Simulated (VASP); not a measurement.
Wanted: the native input for a VASP 6.6.1 run.

- Task: single point
- Functional: PBEsol
- Potentials or basis: VASP PAW PBE potentials, release 64 (In_d, Sb)
- Cutoff: 520 eV
- k mesh: 12 × 12 × 12
- Occupations: gaussian, width 0.15 eV
- Spin: no spin polarisation
- Dipole correction: no
- Further INCAR settings: ALGO = Normal; EDIFF = 1e-06; NBANDS = 16

The structure of InSb lies in POSCAR:

```
InSb
1.0
    4.2360128500      0.0000000000      0.0000000000
    0.0000000000      4.2360128500      0.0000000000
    0.0000000000      0.0000000000      3.8076520000
In Sb
1 1
Direct
    0.0000000000      0.0000000000      0.0000000000
    0.5000000000      0.5000000000      0.5000000000
```

This cell differs from its parent crystal: strain +0.1125 x Voigt [1, 1, 0, 0, 0, 0].

The input as run:

INCAR

```
PREC = Accurate
ENCUT = 520
EDIFF = 1E-6
ISMEAR = 0
SIGMA = 0.15
LREAL = F
LASPH = T
NELM = 60
ALGO = Normal
ISIF = 2
LWAVE = F
LCHARG = F
GGA = PS
NBANDS = 16
```

KPOINTS

```
regular mesh
0
Gamma
  12 12 12
```

Potentials or basis: VASP PAW PBE potentials, release 64 (In_d, Sb).

The run is started by

```console
$ cat potpaw_PBE.64/In_d/POTCAR potpaw_PBE.64/Sb/POTCAR > POTCAR
$ mpirun -np 1 vasp_std > vasp.out
```

Results of the run:

```
Pressure               : -7.6 GPa
Band gap on the k mesh : zero (bands 9 and 10 overlap by 3.23 eV)
```

Caveat: the cell differs from its parent crystal (strain +0.1125 x Voigt [1, 1, 0, 0, 0, 0]); the cell stands under tension; the PAW data sets were made with another functional, which shifts forces and pressure a little; spin-orbit coupling is left out, which moves the levels of the heavy elements.

Run time: 43 s on 1 thread of Intel(R) Xeon(R) 6975P-C (Granite Rapids), with other jobs on the host, peak memory 0.34 GiB.
